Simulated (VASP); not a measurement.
# Cd2SO (Pmmm) in VASP: single point with PBE

Aim: the single point of Cd2SO with PBE.

All numbers are computed with VASP 6.6.1; they aren't measurements. Logs are shortened: lines on timing, memory, paths and dates and some standing lists are left out, and cuts for length are marked.

**1. The cell of the first run**

The structure is orthorhombic, space group Pmmm (No. 47). The conventional cell has a = 3.592 Å, b = 5.121 Å, c = 5.856 Å, α = 90.00°, β = 90.00°, γ = 90.00°. Cd (site symmetry mmm) has 4 Cd at 2.93 to 3.59 Å and 4 S at 3.89 Å within 3.9 Å. Cd (site symmetry mmm) has 2 S at 2.56 Å and 2 Cd at 2.93 Å and 4 O at 3.13 Å within 3.4 Å. Within 2.4 Å of S (site symmetry mmm) lie 2 O at 1.80 Å. O (site symmetry mmm) has 2 S at 1.80 Å within 2.4 Å.

The cell was generated, and may not be a known phase.

**2. Single point, PBE**

The input, INCAR:

```
PREC = Accurate
ENCUT = 600
EDIFF = 1E-6
ISMEAR = 0
SIGMA = 0.15
LREAL = F
LASPH = T
NELM = 120
ALGO = Normal
ISIF = 2
LWAVE = F
LCHARG = F
GGA = PE
NBANDS = 26
GGA_COMPAT = F
```

The input, KPOINTS:

```
regular mesh
0
Gamma
  4 3 3
```

The input, POSCAR:

```
Cd2SO
1.0
    3.5917089236      0.0000000000      0.0000000000
    0.0000000000      5.8557642806      0.0000000000
    0.0000000000      0.0000000000      5.1206068318
Cd S O
2 1 1
Direct
    0.5000000000      0.0000000000      0.5000000000
    0.5000000000      0.5000000000      0.5000000000
    0.5000000000      0.5000000000      0.0000000000
    0.0000000000      0.5000000000      0.0000000000
```

Potentials or basis: VASP PAW PBE potentials, release 64 (Cd, S, O).

Run with:

```
> cat potpaw_PBE.64/Cd/POTCAR potpaw_PBE.64/S/POTCAR potpaw_PBE.64/O/POTCAR > POTCAR
> mpirun -np 1 vasp_std > vasp.out
```

OUTCAR:

```text
PREC = Accurate
   ENCUT = 600
   EDIFF = 1E-6
   ISMEAR = 0
   LREAL = F
   LASPH = T
   NELM = 120
   ISIF = 2
   GGA = PE

 ion  position               nearest neighbor table
   1  0.500  0.000  0.500-   2 2.93   2 2.93
   2  0.500  0.500  0.500-   3 2.56   3 2.56   1 2.93   1 2.93
   3  0.500  0.500  0.000-   4 1.80   4 1.80   2 2.56   2 2.56
   4  0.000  0.500  0.000-   3 1.80   3 1.80

  LATTYP: Found a simple orthorhombic cell.
 ALAT       =     3.5917089236
 B/A-ratio  =     1.4256742238
 C/A-ratio  =     1.6303560242

  Lattice vectors:

 A1 = (  -3.5917089236,   0.0000000000,   0.0000000000)
 A2 = (   0.0000000000,   0.0000000000,   5.1206068318)
 A3 = (   0.0000000000,   5.8557642806,   0.0000000000)

Analysis of symmetry for initial positions (statically):
=====================================================================
 Subroutine PRICEL returns:
 Original cell was already a primitive cell.

 Routine SETGRP: Setting up the symmetry group for a
 simple orthorhombic supercell.

 Subroutine GETGRP returns: Found  8 space group operations
 (whereof  8 operations were pure point group operations)
 out of a pool of  8 trial point group operations.

The static configuration has the point symmetry D_2h.

Analysis of symmetry for dynamics (positions and initial velocities):
=====================================================================
 Subroutine PRICEL returns:
 Original cell was already a primitive cell.

 Routine SETGRP: Setting up the symmetry group for a
 simple orthorhombic supercell.

 Subroutine GETGRP returns: Found  8 space group operations
 (whereof  8 operations were pure point group operations)
 out of a pool of  8 trial point group operations.

The dynamic configuration has the point symmetry D_2h.

 Subroutine INISYM returns: Found  8 space group operations
 (whereof  8 operations are pure point group operations),
 and found     1 'primitive' translations

----------------------------------------------------------------------------------------

                                     Primitive cell

  volume of cell :     107.6976

  direct lattice vectors                    reciprocal lattice vectors
     3.591708924  0.000000000  0.000000000     0.278418998  0.000000000  0.000000000
     0.000000000  5.855764281  0.000000000     0.000000000  0.170771901  0.000000000
     0.000000000  0.000000000  5.120606832     0.000000000  0.000000000  0.195289354

  length of vectors
     3.591708924  5.855764281  5.120606832     0.278418998  0.170771901  0.195289354

  position of ions in fractional coordinates (direct lattice)
     0.500000000  0.000000000  0.500000000
     0.500000000  0.500000000  0.500000000
     0.500000000  0.500000000  0.000000000
     0.000000000  0.500000000  0.000000000

  ion indices of the primitive-cell ions
   primitive index   ion index
                 1           1
                 2           2
                 3           3
                 4           4

----------------------------------------------------------------------------------------

 KPOINTS: regular mesh

Automatic generation of k-mesh.
 Grid dimensions read from file:
 generate k-points for:    4    3    3

 Generating k-lattice:

  Cartesian coordinates                     Fractional coordinates (reciprocal lattice)
     0.069604750  0.000000000  0.000000000     0.250000000  0.000000000  0.000000000
     0.000000000  0.056923967  0.000000000     0.000000000  0.333333333  0.000000000
     0.000000000  0.000000000  0.065096451     0.000000000  0.000000000  0.333333333

  Length of vectors
     0.069604750  0.056923967  0.065096451

  Shift w.r.t. Gamma in fractional coordinates (k-lattice)
     0.000000000  0.000000000  0.000000000

 Subroutine IBZKPT returns following result:
 ===========================================

 Found     12 irreducible k-points:

 Following reciprocal coordinates:
            Coordinates               Weight
  0.000000  0.000000  0.000000      1.000000
  0.250000  0.000000  0.000000      2.000000
  0.500000  0.000000  0.000000      1.000000
  0.000000  0.333333  0.000000      2.000000
  0.250000  0.333333  0.000000      4.000000
  0.500000  0.333333  0.000000      2.000000
  0.000000  0.000000  0.333333      2.000000
  0.250000  0.000000  0.333333      4.000000
  0.500000  0.000000  0.333333      2.000000
  0.000000  0.333333  0.333333      4.000000
  0.250000  0.333333  0.333333      8.000000
  0.500000  0.333333  0.333333      4.000000
   k-points           NKPTS =     12   k-points in BZ     NKDIM =     12   number of bands    NBANDS=     26
   number of dos      NEDOS =    301   number of ions     NIONS =      4
   total plane-waves  NPLWV =  60480
   dimension x,y,z NGX =    30 NGY =   48 NGZ =   42
   dimension x,y,z NGXF=    60 NGYF=   96 NGZF=   84
   ions per type =               2   1   1
   NGX,Y,Z   is equivalent  to a cutoff of  13.89, 13.63, 13.64 a.u.
   NGXF,Y,Z  is equivalent  to a cutoff of  27.77, 27.25, 27.27 a.u.
 SYSTEM =  unknown system
   PREC   = accura    normal or accurate (medium, high low for compatibility)
   ISTART =      0    job   : 0-new  1-cont  2-samecut
   ICHARG =      2    charge: 1-file 2-atom 10-const
   ISPIN  =      1    spin polarized calculation?
   LNONCOLLINEAR =      F non collinear calculations
   LSORBIT =      F    spin-orbit coupling
   LASPH  =      T    aspherical Exc in radial PAW
   ENCUT  =  600.0 eV  44.10 Ry    6.64 a.u.   7.17 11.70 10.23*2*pi/ulx,y,z
   NELM   =    120;   NELMIN=  2; NELMDL= -5     # of ELM steps
   EDIFF  = 0.1E-05   stopping-criterion for ELM
   LREAL  =      F    real-space projection
   EDIFFG = 0.1E-04   stopping-criterion for IOM
   NSW    =      0    number of steps for IOM
   IBRION =     -1    ionic relax: 0-MD 1-quasi-New 2-CG
   NFREE  =      0    steps in history (QN), initial steepest desc. (CG)
   ISIF   =      2    stress and relaxation
   ISYM   =      2    0-nonsym 1-usesym 2-fastsym
   POTIM  = 0.5000    time-step for ionic-motion
   TEBEG  =    0.0;   TEEND  =   0.0 temperature during run
   PSTRESS=    0.0 pullay stress
   NELECT =      36.0000    total number of electrons
   NUPDOWN=      -1.0000    fix difference up-down
   EMIN   =  10.00;   EMAX   =-10.00  energy-range for DOS
   EFERMI =   0.00;   METHOD = LEGACY
   ISMEAR =     0;   SIGMA  =   0.15  broadening in eV -4-tet -1-fermi 0-gaus
   EFERMI_NEDOS =   21; number of points for ismear=-14 and -15
   IALGO  =     38    algorithm
   IMIX   =      4    mixing-type and parameters
     AMIX     =   0.40;   BMIX     =  1.00
     AMIX_MAG =   1.60;   BMIX_MAG =  1.00
  volume/ion in A,a.u.               =      26.92       181.69
  Fermi-wavevector in a.u.,A,eV,Ry     =   1.136162  2.147035 17.563274  1.290864
  Thomas-Fermi vector in A             =   2.272867
   LORBIT       =      0    0 simple, 1 ext, 2 COOP (PROOUT), +10 PAW based schemes
   GGA     = PE    functional components
   LHFCALC =     F    Hartree Fock is set to
   AEXX    =    0.0000 exact exchange contribution
   IVDW    =     0    specifies the selected vdW correction
   LEPSILON=     F    determine dielectric tensor
   LRPA    =     F    only Hartree local field effects (RPA)
 non-spin polarized calculation
 Gauss-broadening in eV      SIGMA  =   0.15
  energy-cutoff  :      600.00
  volume of cell :      107.70
 maximum number of plane-waves:      3613
 NGX is ok and might be reduce to    30

 number of electron      35.9999988 magnetization

 Free energy of the ion-electron system (eV)
  ---------------------------------------------------
  ext. energy  EPLUGINS =         0.00000000
  ---------------------------------------------------
  free energy    TOTEN  =        -9.96973959 eV

  energy without entropy =       -9.95366344  energy(sigma->0) =       -9.96170151

 E-fermi :   0.9252     XC(G=0):  -8.2262

 val. band max:        0.8979518772   @ k =   0.0000   0.0000   0.0000
 cond. band min:       1.1611202945   @ k =   0.5000   0.3333   0.0000
 fundamental gap:      0.2631684174
 Fermi energy:         0.9251580980

 k-point     1 :       0.0000    0.0000    0.0000
  band No.  band energies     occupation
      1     -19.0875      2.00000
      2      -9.7923      2.00000
      3      -8.4305      2.00000
      4      -8.0646      2.00000
      5      -8.0178      2.00000
      6      -7.9431      2.00000
[... 18 lines left out ...]
     25      10.5381      0.00000
     26      10.8431      0.00000

 k-point     2 :       0.2500    0.0000    0.0000
  band No.  band energies     occupation
      1     -18.7031      2.00000
      2     -12.3679      2.00000
      3      -8.4083      2.00000
      4      -8.0346      2.00000
      5      -8.0057      2.00000
      6      -7.9307      2.00000
[... 18 lines left out ...]
     25       8.3520      0.00000
     26       8.5041      0.00000

 k-point     3 :       0.5000    0.0000    0.0000
  band No.  band energies     occupation
      1     -18.1758      2.00000
      2     -13.9284      2.00000
      3      -8.3871      2.00000
      4      -8.1222      2.00000
      5      -8.0185      2.00000
      6      -7.9937      2.00000
[... 18 lines left out ...]
     25       7.5991      0.00000
     26       9.3255      0.00000

 k-point     4 :       0.0000    0.3333    0.0000
  band No.  band energies     occupation
      1     -19.0871      2.00000
      2      -9.7884      2.00000
      3      -8.1852      2.00000
      4      -8.0658      2.00000
      5      -7.9253      2.00000
      6      -7.8662      2.00000
[... 18 lines left out ...]
     25       8.6985      0.00000
     26       9.4783      0.00000
[... 148 lines left out ...]
      1     -19.0686      2.00000
      2      -9.3808      2.00000
      3      -8.3761      2.00000
      4      -8.2131      2.00000
      5      -8.0844      2.00000
      6      -7.9725      2.00000
[... 18 lines left out ...]
     25       9.6019      0.00000
     26      10.1329      0.00000

 k-point    11 :       0.2500    0.3333    0.3333
  band No.  band energies     occupation
      1     -18.6909      2.00000
      2     -12.2166      2.00000
      3      -8.3215      2.00000
      4      -8.0891      2.00000
      5      -7.9567      2.00000
      6      -7.9437      2.00000
[... 18 lines left out ...]
     25       7.6996      0.00000
     26       8.7165      0.00000

 k-point    12 :       0.5000    0.3333    0.3333
  band No.  band energies     occupation
      1     -18.1780      2.00000
      2     -13.7909      2.00000
      3      -8.2772      2.00000
      4      -8.0179      2.00000
      5      -7.9973      2.00000
      6      -7.9406      2.00000
[... 18 lines left out ...]
     25       7.3495      0.00000
     26       9.2443      0.00000

------------------------ aborting loop because EDIFF is reached ----------------------------------------

  FORCE on cell =-STRESS in cart. coord.  units (eV):
  Direction    XX          YY          ZZ          XY          YZ          ZX
  --------------------------------------------------------------------------------------
  -------------------------------------------------------------------------------------
  Total       -0.1823932      0.0858635      0.4564552      0.0000000      0.0000000     -0.0000000
  in kB       -2.7133955      1.2773598      6.7905134      0.0000000      0.0000000     -0.0000000
  external PRESSURE =       1.7848259 kB  Pullay stress =       0.0000000 kB

 VOLUME and BASIS-vectors are now :
 -----------------------------------------------------------------------------
  energy-cutoff  :      600.00
  volume of cell :      107.70
      direct lattice vectors                 reciprocal lattice vectors
     3.591708924  0.000000000  0.000000000     0.278418998  0.000000000  0.000000000
     0.000000000  5.855764281  0.000000000     0.000000000  0.170771901  0.000000000
     0.000000000  0.000000000  5.120606832     0.000000000  0.000000000  0.195289354

 POSITION                                       TOTAL-FORCE (eV/Angst)
 -----------------------------------------------------------------------------------
      1.79585      0.00000      2.56030         0.000000      0.000000      0.000000
      1.79585      2.92788      2.56030         0.000000      0.000000      0.000000
      1.79585      2.92788      0.00000         0.000000      0.000000      0.000000
      0.00000      2.92788      0.00000         0.000000      0.000000      0.000000
 -----------------------------------------------------------------------------------
    total drift:                                0.000000      0.000000     -0.000000

  FREE ENERGIE OF THE ION-ELECTRON SYSTEM (eV)
  ---------------------------------------------------
  free  energy   TOTEN  =        -9.9697395882 eV

  energy  without entropy=       -9.9536634370  energy(sigma->0) =       -9.96170151
```

It took 34 s on 1 thread of Intel Xeon 8481C, shared host; peak memory 0.25 GiB.

Results:

| Item | Value |
| --- | --- |
| Free energy | -9.9697 eV |
| Pressure | 0.2 GPa |
| Band gap on the k mesh | zero (bands 18 and 19 overlap by 1.01 eV) |

Caveat: the k points lie up to 0.44 Å⁻¹ apart, too coarse for converged energies and pressures of a metal.

The gap in the log of VASP goes by the Fermi energy; the results here count the filled bands.